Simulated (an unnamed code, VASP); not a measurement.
## One calculation of Ta4N3, two programs

```
CELL_PARAMETERS angstrom
-2.20320 2.20320 4.31061
2.20320 -2.20320 4.31061
2.20320 2.20320 -4.31061
ATOMIC_POSITIONS crystal
Ta 0.00000 0.50000 0.50000
Ta 0.26382 0.26382 0.00000
Ta 0.50000 0.00000 0.50000
Ta 0.73618 0.73618 0.00000
N 0.75000 0.25000 0.50000
N 0.00000 0.00000 0.00000
N 0.25000 0.75000 0.50000
```

Alike in both runs: task single point; functional PBEsol; k mesh 12 × 12 × 12; occupations gaussian, width 0.1 eV; no spin polarisation.

```csv
,VASP,unnamed code
version,VASP 6.6.1,unnamed code
potentials or method,"VASP PAW PBE potentials, release 64 (Ta_pv, N)","scalar-relativistic, plane waves, PAW"
plane-wave cutoff (eV),520,420
valence electrons in the cell,59,67
```

VASP gave:

- gap on the k mesh at the Fermi level (eV): none
- pressure (GPa): -9.2
- traceless stress, the component that is largest in VASP (GPa): 0.47
- rms of the force components (eV/Å): 0.062

Task: Which values does the unnamed code return?

Result: gap on the k mesh at the Fermi level (eV): none; pressure (GPa): -9.8; traceless stress, the component that is largest in VASP (GPa): 0.42; rms of the force components (eV/Å): 0.070.

VASP's potentials were made for PBE, not for PBEsol. Atom by atom the forces differ by 0.009 eV/Å (rms over components). A gap of «none» marks a metal or a gap that the smearing closes. VASP's potentials hold 59 valence electrons a cell and the unnamed code's 67, so a difference there can come from the potentials and not from the codes.

Neither program's run includes spin-orbit coupling.

Cost of the runs:

|  | VASP | unnamed code |
| --- | --- | --- |
| wall time | not given | 29 s |
| run on | 1 core | 2 threads |
| processor | virtual AMD Turin | Arm Neoverse V2 |
| launch command | `mpirun -np 1 vasp_std > vasp.out` | `dft run input.yaml --threads 2 --pin off --max-ram 5120MiB --backend cpu --events-out ev --progress --plain --runs-dir out` |

Each run was timed once on a host shared with other jobs, which can slow it. A time includes anything else that the run computed. The unnamed code was a development build. These times show the scale of the cost.
